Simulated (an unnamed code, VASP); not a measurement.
**AlCu3 in VASP and in the unnamed code**

File POSCAR:

```
AlCu3
1.0
    3.6373766700      0.0000000000      0.0000000000
    0.0000000000      3.6373766700      0.0000000000
    0.0000000000      0.0000000000      3.6373766700
Al Cu
1 3
Direct
    0.0000000000      0.0000000000      0.0000000000
    0.5000000000      0.5000000000      0.0000000000
    0.5000000000      0.0000000000      0.5000000000
    0.0000000000      0.5000000000      0.5000000000
```

File INCAR.step1:

```
SYSTEM = AlCu3
PREC = Accurate
ENCUT = 600
ISMEAR = 0
SIGMA = 0.1
LREAL = .FALSE.
LASPH = .TRUE.
NELM = 60
GGA = PE
ALGO = Normal
EDIFF = 1E-4
LWAVE = .TRUE.
LCHARG = .FALSE.
```

Contents of INCAR.step2:

```
SYSTEM = AlCu3
PREC = Accurate
ENCUT = 600
EDIFF = 1E-6
ISMEAR = 0
SIGMA = 0.1
LREAL = .FALSE.
LASPH = .TRUE.
NELM = 60
ALGO = Normal
ISIF = 3
LWAVE = .FALSE.
LCHARG = .FALSE.
METAGGA = R2SCAN
LMIXTAU = .TRUE.
IBRION = 2
NSW = 100
EDIFFG = -0.005
ISTART = 1
```

KPOINTS

```
regular mesh
0
G
  12 12 12
  0 0 0
```

Input for the unnamed code:

```yaml
crystal:
  lattice:
    - [3.63737667, 0.0, 0.0]
    - [0.0, 3.63737667, 0.0]
    - [0.0, 0.0, 3.63737667]
  atoms:
    - { symbol: Al, position: [0.0, 0.0, 0.0] }
    - { symbol: Cu, position: [0.5, 0.5, 0.0] }
    - { symbol: Cu, position: [0.5, 0.0, 0.5] }
    - { symbol: Cu, position: [0.0, 0.5, 0.5] }
basis:
  ecutwfc: 500
kpoints:
  mp_grid: { grid: [12, 12, 12] }
hamiltonian:
  xc: r2scan
scf:
  occupations: { method: gaussian, width: 0.1 }
output:
  forces: true
  stress: true
  eigenvalues: true
relax:
  adjacent_minimum: "off"
  f_tol: 0.005
  max_steps: 80
  cell: { stress_tol: 0.05 }
```

Alike in both runs: task relaxation of cell and atoms; functional r2SCAN; k mesh 12 × 12 × 12; occupations gaussian, width 0.1 eV; no spin polarisation.

|  | VASP | unnamed code |
| --- | --- | --- |
| version | VASP 6.6.1 | unnamed code |
| potentials or method | VASP PAW PBE potentials, release 64 (Al, Cu) | scalar-relativistic, plane waves, PAW |
| plane-wave cutoff (eV) | 600 | 500 |
| valence electrons in the cell | 36 | 60 |

|  | VASP | unnamed code | unnamed code less VASP |
| --- | --- | --- | --- |
| gap on the k mesh at the Fermi level, each at its own relaxed structure (eV) | none | none | - |
| relaxed volume (Å³/atom) | 12.10 | 12.08 | -0.029 |
| relaxed length of the cell vector where the two differ most in proportion (Å) | 3.645 | 3.642 | -0.0029 |

VASP's potentials were made for PBE, not for r2SCAN. A gap of «none» marks a metal or a gap that the smearing closes. VASP's potentials hold 36 valence electrons a cell and the unnamed code's 60, so a difference there can come from the potentials and not from the codes.

Run times:

- unnamed code: 127 s of wall time on 1 thread of an Intel Xeon at 2.5 GHz (Skylake/Cascade Lake), started by `dft run input.yaml --threads 1 --pin off --max-ram 2560MiB --backend cpu --events-out ev --progress --plain --runs-dir out`.

Each run was timed once on a shared host, so it is rough. The unnamed code's time covers its whole relaxation, of 4 steps. The unnamed code was a development build.
